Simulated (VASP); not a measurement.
# Cr (Im-3m) in VASP: a series of runs, part 2 of 2

VASP 6.6.1.

### 4 Relaxation of cell and atoms, LDA

This run uses another cell than the first one, of 11.99 Å³/atom.

The input, INCAR:

```
PREC = Accurate
ENCUT = 500
EDIFF = 1E-7
ISMEAR = 0
SIGMA = 0.1
LREAL = F
LASPH = T
NELM = 120
ALGO = Normal
ISIF = 3
LWAVE = F
LCHARG = F
IBRION = 2
NSW = 100
EDIFFG = -0.05
GGA_COMPAT = F
NELMIN = 4
```

The input, KPOINTS:

```
Automatic mesh
0
Gamma
  8 8 8
```

The input, POSCAR:

```
Cr
1.0
    2.8839000000      0.0000000000      0.0000000000
    0.0000000000      2.8839000000      0.0000000000
    0.0000000000      0.0000000000      2.8839000000
Cr
2
Direct
    0.0000000000      0.0000000000      0.0000000000
    0.5000000000      0.5000000000      0.5000000000
```

Potentials or basis: VASP PAW LDA potentials, release 64 (Cr_pv).

Started as:

```sh
$ cat potpaw_LDA.64/Cr_pv/POTCAR > POTCAR
$ mpirun -np 1 vasp_std > vasp.out
```

OUTCAR:

```text
PREC = Accurate
   ENCUT = 500
   EDIFF = 1E-7
   ISMEAR = 0
   LREAL = F
   LASPH = T
   NELM = 120
   ISIF = 3
   IBRION = 2
   NSW = 100
   EDIFFG = -0.05
   NELMIN = 4

 ion  position               nearest neighbor table
   1  0.000  0.000  0.000-   2 2.50   2 2.50   2 2.50   2 2.50   2 2.50   2 2.50   2 2.50   2 2.50

   2  0.500  0.500  0.500-   1 2.50   1 2.50   1 2.50   1 2.50   1 2.50   1 2.50   1 2.50   1 2.50

  LATTYP: Found a simple cubic cell.
 ALAT       =     2.8839000000

  Lattice vectors:

 A1 = (   2.8839000000,   0.0000000000,   0.0000000000)
 A2 = (   0.0000000000,   2.8839000000,   0.0000000000)
 A3 = (   0.0000000000,   0.0000000000,   2.8839000000)

Analysis of symmetry for initial positions (statically):
=====================================================================
 Subroutine PRICEL returns following result:

  LATTYP: Found a body centered cubic cell.
 ALAT       =     2.8839000000

  Lattice vectors:

 A1 = (   1.4419500000,   1.4419500000,  -1.4419500000)
 A2 = (  -1.4419500000,   1.4419500000,   1.4419500000)
 A3 = (   1.4419500000,  -1.4419500000,   1.4419500000)

   2 primitive cells build up your supercell.

 Routine SETGRP: Setting up the symmetry group for a
 simple cubic supercell.

 Subroutine GETGRP returns: Found 48 space group operations
 (whereof 48 operations were pure point group operations)
 out of a pool of 48 trial point group operations.

The static configuration has the point symmetry O_h .

Analysis of symmetry for dynamics (positions and initial velocities):
=====================================================================
 Subroutine PRICEL returns following result:

  LATTYP: Found a body centered cubic cell.
 ALAT       =     2.8839000000

  Lattice vectors:

 A1 = (   1.4419500000,   1.4419500000,  -1.4419500000)
 A2 = (  -1.4419500000,   1.4419500000,   1.4419500000)
 A3 = (   1.4419500000,  -1.4419500000,   1.4419500000)

   2 primitive cells build up your supercell.

 Routine SETGRP: Setting up the symmetry group for a
 simple cubic supercell.

 Subroutine GETGRP returns: Found 48 space group operations
 (whereof 48 operations were pure point group operations)
 out of a pool of 48 trial point group operations.

The dynamic configuration has the point symmetry O_h .

 Subroutine INISYM returns: Found 48 space group operations
 (whereof 48 operations are pure point group operations),
 and found     2 'primitive' translations

----------------------------------------------------------------------------------------

                                     Primitive cell

  volume of cell :      11.9925

  direct lattice vectors                    reciprocal lattice vectors
     1.441950000  1.441950000 -1.441950000     0.346752661  0.346752661  0.000000000
    -1.441950000  1.441950000  1.441950000     0.000000000  0.346752661  0.346752661
     1.441950000 -1.441950000  1.441950000     0.346752661  0.000000000  0.346752661

  length of vectors
     2.497530662  2.497530662  2.497530662     0.490382316  0.490382316  0.490382316

[... 57 lines left out ...]
  0.375000  0.375000  0.125000     24.000000
  0.500000  0.375000  0.125000     24.000000
 [... further k-points ...]
   k-points           NKPTS =     35   k-points in BZ     NKDIM =     35   number of bands    NBANDS=     16
   number of dos      NEDOS =    301   number of ions     NIONS =      2
   total plane-waves  NPLWV =  13824
   dimension x,y,z NGX =    24 NGY =   24 NGZ =   24
   dimension x,y,z NGXF=    48 NGYF=   48 NGZF=   48
   ions per type =               2
   NGX,Y,Z   is equivalent  to a cutoff of  13.84, 13.84, 13.84 a.u.
   NGXF,Y,Z  is equivalent  to a cutoff of  27.67, 27.67, 27.67 a.u.
 SYSTEM =  unknown system
   PREC   = accura    normal or accurate (medium, high low for compatibility)
   ISTART =      0    job   : 0-new  1-cont  2-samecut
   ICHARG =      2    charge: 1-file 2-atom 10-const
   ISPIN  =      1    spin polarized calculation?
   LNONCOLLINEAR =      F non collinear calculations
   LSORBIT =      F    spin-orbit coupling
   LASPH  =      T    aspherical Exc in radial PAW
   ENCUT  =  500.0 eV  36.75 Ry    6.06 a.u.   5.26  5.26  5.26*2*pi/ulx,y,z
   NELM   =    120;   NELMIN=  4; NELMDL= -5     # of ELM steps
   EDIFF  = 0.1E-06   stopping-criterion for ELM
   LREAL  =      F    real-space projection
   EDIFFG = -.5E-01   stopping-criterion for IOM
   NSW    =    100    number of steps for IOM
   IBRION =      2    ionic relax: 0-MD 1-quasi-New 2-CG
   NFREE  =      1    steps in history (QN), initial steepest desc. (CG)
   ISIF   =      3    stress and relaxation
   ISYM   =      2    0-nonsym 1-usesym 2-fastsym
   POTIM  = 0.5000    time-step for ionic-motion
   TEBEG  =    0.0;   TEEND  =   0.0 temperature during run
   PSTRESS=    0.0 pullay stress
   NELECT =      24.0000    total number of electrons
   NUPDOWN=      -1.0000    fix difference up-down
   EMIN   =  10.00;   EMAX   =-10.00  energy-range for DOS
   EFERMI =   0.00;   METHOD = LEGACY
   ISMEAR =     0;   SIGMA  =   0.10  broadening in eV -4-tet -1-fermi 0-gaus
   EFERMI_NEDOS =   21; number of points for ismear=-14 and -15
   IALGO  =     38    algorithm
   IMIX   =      4    mixing-type and parameters
     AMIX     =   0.40;   BMIX     =  1.00
     AMIX_MAG =   1.60;   BMIX_MAG =  1.00
  volume/ion in A,a.u.               =      11.99        80.93
  Fermi-wavevector in a.u.,A,eV,Ry     =   1.637439  3.094310 36.480015  2.681205
  Thomas-Fermi vector in A             =   2.728578
   LORBIT       =      0    0 simple, 1 ext, 2 COOP (PROOUT), +10 PAW based schemes
   GGA     = CA    functional components
   LHFCALC =     F    Hartree Fock is set to
   AEXX    =    0.0000 exact exchange contribution
   IVDW    =     0    specifies the selected vdW correction
   LEPSILON=     F    determine dielectric tensor
   LRPA    =     F    only Hartree local field effects (RPA)
 conjugate gradient relaxation of ions
 non-spin polarized calculation
 Gauss-broadening in eV      SIGMA  =   0.10
  energy-cutoff  :      500.00
  volume of cell :       23.99
 maximum number of plane-waves:       627
 NGX is ok and might be reduce to    24

--------------------------------------- Ionic step        1  -------------------------------------------

 number of electron      23.9999980 magnetization

 Free energy of the ion-electron system (eV)
  ---------------------------------------------------
  ext. energy  EPLUGINS =         0.00000000
  ---------------------------------------------------
  free energy    TOTEN  =       -21.06633892 eV

  energy without entropy =      -21.05713093  energy(sigma->0) =      -21.06173492

------------------------ aborting loop because EDIFF is reached ----------------------------------------

  FORCE on cell =-STRESS in cart. coord.  units (eV):
  Direction    XX          YY          ZZ          XY          YZ          ZX
  --------------------------------------------------------------------------------------
  -------------------------------------------------------------------------------------
  Total       -3.6615035     -3.6615035     -3.6615035     -0.0000000     -0.0000000      0.0000000
  in kB     -244.5847867   -244.5847867   -244.5847867     -0.0000000     -0.0000000      0.0000000
  external PRESSURE =    -244.5847867 kB  Pullay stress =       0.0000000 kB
[... 95 lines left out ...]
--------------------------------------- Ionic step        4  -------------------------------------------

 number of electron      24.0000019 magnetization

 Free energy of the ion-electron system (eV)
  ---------------------------------------------------
  ext. energy  EPLUGINS =         0.00000000
  ---------------------------------------------------
  free energy    TOTEN  =       -21.25420842 eV

  energy without entropy =      -21.24432026  energy(sigma->0) =      -21.24926434

 E-fermi :  11.6588     XC(G=0): -14.3624

 val. band max:       11.6331624299   @ k =   0.3750   0.1250   0.0000
 cond. band min:      11.7059774835   @ k =   0.2500   0.1250   0.0000
 fundamental gap:      0.0728150536
 Fermi energy:        11.6587898849

 k-point     1 :       0.0000    0.0000    0.0000
  band No.  band energies     occupation
      1     -31.3616      2.00000
      2     -31.3616      2.00000
      3     -31.3616      2.00000
      4     -30.5874      2.00000
      5     -30.5874      2.00000
      6     -30.5874      2.00000
[... 433 lines left out ...]
      3     -30.9812      2.00000
      4     -30.9812      2.00000
      5     -30.6543      2.00000
      6     -30.6543      2.00000
[... 8 lines left out ...]
     15      13.5272      0.00000
     16      13.5272      0.00000

 [... further k-points ...]

------------------------ aborting loop because EDIFF is reached ----------------------------------------

  FORCE on cell =-STRESS in cart. coord.  units (eV):
  Direction    XX          YY          ZZ          XY          YZ          ZX
  --------------------------------------------------------------------------------------
  -------------------------------------------------------------------------------------
  Total       -0.0432071     -0.0432071     -0.0432071     -0.0000000      0.0000000     -0.0000000
  in kB       -3.1832033     -3.1832033     -3.1832033     -0.0000000      0.0000000     -0.0000000
  external PRESSURE =      -3.1832033 kB  Pullay stress =       0.0000000 kB
[... 17 lines left out ...]
  FREE ENERGIE OF THE ION-ELECTRON SYSTEM (eV)
  ---------------------------------------------------
  free  energy   TOTEN  =       -21.2542084178 eV

  energy  without entropy=      -21.2443202581  energy(sigma->0) =      -21.24926434

 reached required accuracy - stopping structural energy minimisation
```

It took 30 s on 1 thread of Intel Xeon 8481C, shared host; peak memory 0.14 GiB.

Results:

- Free energy: -21.2542 eV
- Relaxed volume: 10.87 Å³/atom
- Relaxed cell: a = 2.791 Å, b = 2.791 Å, c = 2.791 Å, α = 90.00°, β = 90.00°, γ = 90.00°
- Space group after relaxing (to 0.1 Å): Im-3m (No. 229)
- Energy gained by relaxing: 93.9 meV/atom
- Ionic steps: 4
- Pressure after relaxing: -0.3 GPa
- Band gap on the k mesh: zero (bands 12 and 13 overlap by 1.64 eV)

The path:
| step | energy change (eV) | largest force (eV/Å) | pressure (GPa) | volume (Å³) |
| --- | --- | --- | --- | --- |
| 1 | 0.0000 | 0.0000 | -24.46 | 23.99 |
| 2 | 0.5492 | 0.0000 | 77.19 | 18.17 |
| 3 | -0.1872 | 0.0000 | -1.70 | 21.85 |
| 4 | -0.1879 | 0.0000 | -0.32 | 21.75 |

Final structure:
```
Cr
1.0
     2.79126    0.00000    0.00000
     0.00000    2.79126    0.00000
     0.00000    0.00000    2.79126
Cr
2
Direct
  0.00000 0.00000 0.00000
  0.50000 0.50000 0.50000
```

Levels at points of the mesh, in eV from the Fermi level:
| k point | band 8 | band 9 | band 10 | band 11 | band 12 | band 13 | band 14 | band 15 | band 16 |
| --- | --- | --- | --- | --- | --- | --- | --- | --- | --- |
| (0.00, 0.00, 0.00) | -4.73 | -4.73 | -0.99 | -0.99 | -0.99 | 1.18 | 1.18 | 2.69 | 2.69 |
| (0.50, 0.00, 0.00) | -4.00 | -2.04 | -2.04 | -0.43 | -0.43 | -0.43 | -0.43 | 0.74 | 0.74 |
| (0.50, 0.50, 0.00) | -4.73 | -2.68 | -2.68 | 1.21 | 1.21 | 1.40 | 1.40 | 1.55 | 1.55 |
| (0.50, 0.50, 0.50) | -2.45 | -2.45 | -2.45 | -2.45 | -2.45 | 1.62 | 1.62 | 1.62 | 1.62 |

Caveat: the run has no spin polarisation. Spin polarisation is off, so any magnetic state and its effect on volume and gap are missing.

### 5 The runs side by side

| task | cell | k mesh | gap on the mesh (eV) | pressure (GPa) |
| --- | --- | --- | --- | --- |
| single point | a = 2.816 Å, 2 atoms | 16 × 16 × 16 | none | -8.5 |
| single point | a = 2.843 Å, 2 atoms | 16 × 16 × 16 | none | -15.6 |
| relaxation of cell and atoms | relaxed from a = 2.884 Å, 2 atoms | 8 × 8 × 8 | none | -0.3 |

Alike in all rows: level LDA; potentials or basis VASP PAW LDA potentials, release 64 (Cr_pv); no spin polarisation; cutoff (eV) 500; smearing gaussian 0.1 eV.

Caveats: the run has no spin polarisation; the cell stands under tension (at least some runs).

Total energies depend on the potentials used, so only differences within one code and one set of settings carry meaning.

The gap in the log of VASP goes by the Fermi energy; the results here count the filled bands.